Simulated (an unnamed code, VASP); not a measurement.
## Two plane-wave programs on CdS

```
Cd S
1.0
     0.00000    2.87825    2.87825
     2.87825    0.00000    2.87825
     2.87825    2.87825    0.00000
Cd S
1 1
Direct
  0.00000 0.00000 0.00000
  0.25000 0.25000 0.25000
```

Alike in both runs: functional LDA; k mesh 8 × 8 × 8; occupations gaussian, width 0.02 eV; no spin polarisation.

The unnamed code relaxed the structure, and its values are those at the end. VASP's run is a single point on that final structure, the one shown.

|  | VASP | unnamed code |
| --- | --- | --- |
| version | VASP 6.6.1 | unnamed code |
| potentials or method | VASP PAW LDA potentials, release 64 (Cd, S), cutoff 500 eV | scalar-relativistic, plane waves, PAW |
| valence electrons in the cell | 18 | 26 |

The unnamed code gave:

| Item | Value |
| --- | --- |
| gap on the k mesh at the Fermi level (eV) | 0.95 |
| least direct gap on the mesh (eV) | 0.95 |
| pressure (GPa) | 0.0 |

Question: Which values does VASP return?

Answer: gap on the k mesh at the Fermi level (eV): 0.98; least direct gap on the mesh (eV): 0.98; pressure (GPa): 0.6.

LDA's correlation is that of Perdew and Zunger in VASP and of Perdew and Wang (1992) in the unnamed code. VASP's potentials hold 18 valence electrons a cell and the unnamed code's 26, so a difference there can come from the potentials and not from the codes.

Time and hardware:

|  | unnamed code | VASP |
| --- | --- | --- |
| wall time | 3.1 s | not given |
| run on | 2 threads | 1 core |
| processor | AMD EPYC 7R13 (Zen 3) | Intel Xeon Platinum 8488C (Sapphire Rapids) |
| launch command | `dft run input.yaml --threads 2 --pin off --max-ram 22528MiB --backend cpu --events-out ev --progress --plain --runs-dir out` | `mpirun -np 1 vasp_std > vasp.out` |

Each time is that of a single run on a shared host, so it is rough. The unnamed code's time covers its whole relaxation, of 3 steps. The unnamed code was a development build. These times show the scale of the cost.
